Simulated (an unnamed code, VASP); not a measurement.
**Zr5F in VASP and in the unnamed code**

```xyz
6
Lattice="2.9640 0.0000 0.0000 -1.4820 2.5669 0.0000 0.0000 0.0000 15.2142" Properties=species:S:1:pos:R:3 pbc="T T T"
Zr    1.4820    0.8556   12.4517
Zr    0.0000    1.7113   10.0386
Zr    1.4820    0.8556    7.6071
Zr    0.0000    1.7113    5.1755
Zr    1.4820    0.8556    2.7625
F     0.0000    1.7113    0.0000
```

Change from the starting cell: species swapped into the CeMg5 type (P-6m2, No. 187).

Alike in both runs: task relaxation of cell and atoms; functional PBE; k mesh 6 × 6 × 1; occupations gaussian, width 0.1 eV; no spin polarisation.

```csv
,VASP,unnamed code
version,VASP 6.6.1,unnamed code
potentials or method,"VASP PAW PBE potentials, release 64 (Zr_sv, F)","scalar-relativistic, plane waves, PAW"
plane-wave cutoff (eV),600,420
valence electrons in the cell,67,67
```

|  | VASP | unnamed code | unnamed code less VASP |
| --- | --- | --- | --- |
| gap on the k mesh at the Fermi level, each at its own relaxed structure (eV) | none | none | - |
| relaxed volume (Å³/atom) | 20.49 | 20.49 | -0.006 |
| relaxed length of the cell vector where the two differ most in proportion (Å) | 13.956 | 13.975 | +0.0190 |

A gap of «none» marks a metal or a gap that the smearing closes.

The k mesh is coarse, so the values compare programs but aren't converged.

Run times:

|  | VASP | unnamed code |
| --- | --- | --- |
| wall time | not given | 47 s |
| run on | 1 core | 1 thread |
| processor | Intel Xeon 6975P-C (Granite Rapids) | Intel Xeon at 2.7 GHz |
| launch command | `mpirun -np 1 vasp_std > vasp.out` | `dft run input.yaml --threads 1 --pin off --max-ram 2560MiB --backend cpu --events-out ev --progress --plain --runs-dir out` |

Each run was timed once on a host shared with other jobs, which can slow it. The unnamed code's time covers its whole relaxation, of 12 steps. The unnamed code was a development build. These times show the scale of the cost.
